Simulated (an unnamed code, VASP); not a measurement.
**Two plane-wave programs on NbAs**

The input INCAR:

```
PREC = Accurate
ENCUT = 520
EDIFF = 1E-8
ISMEAR = -1
SIGMA = 0.08
LREAL = F
LASPH = T
NELM = 100
ALGO = Normal
ISIF = 2
LWAVE = F
LCHARG = F
GGA = PE
LEFG = T
NBANDS = 26
```

KPOINTS

```
Automatic mesh
0
Gamma
  15 15 15
```

The input POSCAR:

```
NbAs
1.0
   -1.7258500000      1.7258500000      5.8400000000
    1.7258500000     -1.7258500000      5.8400000000
    1.7258500000      1.7258500000     -5.8400000000
Nb As
2 2
Direct
    0.7500000000      0.7500000000      0.0000000000
    0.5000000000      0.0000000000      0.5000000000
    0.1660000000      0.1660000000      0.0000000000
    0.9160000000      0.4160000000      0.5000000000
```

Input for the unnamed code:

```yaml
crystal:
  lattice:
    - [-1.72585, 1.72585, 5.84]
    - [1.72585, -1.72585, 5.84]
    - [1.72585, 1.72585, -5.84]
  atoms:
    - { symbol: Nb, position: [0.75, 0.75, 0.0] }
    - { symbol: Nb, position: [0.5, 0.0, 0.5] }
    - { symbol: As, position: [0.166, 0.166, 0.0] }
    - { symbol: As, position: [0.916, 0.416, 0.5] }
kpoints:
  mp_grid: { grid: [15, 15, 15] }
  band_path:
    path:
      - [0.0, 0.0, 0.0]
      - [0.0, 0.0, 0.5]
      - [0.25, 0.25, 0.25]
      - [0.0, 0.5, 0.0]
      - [0.0, 0.0, 0.0]
      - [0.5, 0.5, -0.5]
      - [0.2718333516, 0.7281666484, -0.2718333516]
      - [-0.2718333516, 0.2718333516, 0.2718333516]
      - [0.0, 0.0, 0.0]
    npoints: 14
scf:
  occupations: { method: fermi_dirac, width: 0.08 }
hamiltonian:
  xc: pbe
  pseudopotentials: { kind: paw }
output:
  forces: true
  stress: true
  eigenvalues: true
  efg: { contact_densities: true }
  populations: true
  bader: true
  dos: { projected: true, de: 0.2, e_range: [-14, 8] }
  write_density: true
  write_potential: true
  elf: true
  volumetric_format: npy
```

Alike in both runs: task electric field gradients; functional PBE; k mesh 15 × 15 × 15; occupations fermi-dirac, width 0.08 eV; no spin polarisation.

```csv
,VASP,unnamed code
version,VASP 6.6.1,unnamed code
potentials or method,"VASP PAW PBE potentials, release 64 (Nb_sv, As)","PAW with the unnamed code's default frozen-core files, scalar-relativistic"
plane-wave cutoff (eV),520,420
valence electrons in the cell,36,56
```

```tsv
	VASP	unnamed code	unnamed code less VASP
pressure (GPa)	3.3	3.3	-0.02
traceless stress, the component that is largest in VASP (GPa)	0.42	0.45	+0.031
rms of the force components (eV/Å)	0.171	0.170	-0.0006
size of Vzz on the site where it differs most (V/Å²)	14.5	19.6	+5.07
```

Atom by atom the forces differ by 0.001 eV/Å (rms over components). The functional is the same, so the differences come from potentials, cutoffs and numerics. VASP's potentials hold 36 valence electrons a cell and the unnamed code's 56, so a difference there can come from the potentials and not from the codes.

How long it took:

- unnamed code: 86 s of wall time on 1 thread of an Intel Xeon Platinum 8488C (Sapphire Rapids), started by `dft run input.yaml --threads 1 --pin off --max-ram 4096MiB --backend cpu --events-out ev --progress --plain --runs-dir out`.

Each time is that of a single run on a shared host, so it is rough. A time includes anything else that the run computed. The unnamed code was a development build.
